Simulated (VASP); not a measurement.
Set up this calculation in VASP 6.6.1, as the native input.

```yaml
Task: single point
Functional: PBE
Dispersion: D3(BJ)
Potentials_or_basis: VASP PAW PBE potentials, release 64 (Ti_sv, O)
Cutoff: 520 eV
k_mesh: 12 × 12 × 1
Occupations: gaussian, width 0.02 eV
Spin: no spin polarisation
Dipole_correction: yes
Further_INCAR_settings: ALGO = Normal; EDIFF = 1e-06; NBANDS = 19; NELMDL = -8
```

The structure of TiO2 lies in POSCAR:

```
TiO2
1.0
    2.6980000000      0.0000000000      0.0000000000
   -1.3490000000      2.3365365394      0.0000000000
    0.0000000000      0.0000000000     32.0000000000
Ti O
1 2
Direct
    0.0000000000      0.0000000000      0.5000000000
    0.3333333333      0.6666666667      0.5370625000
    0.3333333333      0.6666666667      0.4629375000
```

One way to write it, as run:

INCAR

```
PREC     = Accurate       # precision mode
ENCUT    = 520            # plane-wave cutoff, eV
EDIFF    = 1E-6           # SCF threshold, eV
ISMEAR   = 0              # smearing method
SIGMA    = 0.02           # smearing width, eV
LREAL    = False          # projectors in reciprocal space
LASPH    = True           # aspherical terms in the spheres
NELM     = 120            # most SCF steps
ALGO     = Normal         # electronic algorithm
ISIF     = 2              # what is computed and relaxed
LWAVE    = False          # write WAVECAR
LCHARG   = True           # write CHGCAR
LDIPOL   = True         
IDIPOL   = 3            
DIPOL    = 0.5 0.5 0.500
GGA      = PE             # functional
IVDW     = 12             # dispersion correction
LELF     = True           # ELF
LVHAR    = True         
LVACPOTAV= True         
NBANDS   = 19             # bands
GGA_COMPAT= False        
NELMDL   = -8
```

KPOINTS

```
Automatic mesh
0
Gamma
  12 12 1
```

Potentials or basis: VASP PAW PBE potentials, release 64 (Ti_sv, O).

Launch:

```sh
$ cat potpaw_PBE.64/Ti_sv/POTCAR potpaw_PBE.64/O/POTCAR > POTCAR
$ mpirun -np 1 vasp_std > vasp.out
```

Results of the run:

```yaml
Largest_force: 0.743 eV/Å
Band_gap_on_the_k_mesh: 1.55 eV (least direct gap 1.69 eV)
Dispersion_energy_per_atom: -0.163 eV
```

Wall time 2.3 min on 1 thread of Intel Xeon 8481C, with other jobs on the host, peak memory 0.31 GiB.
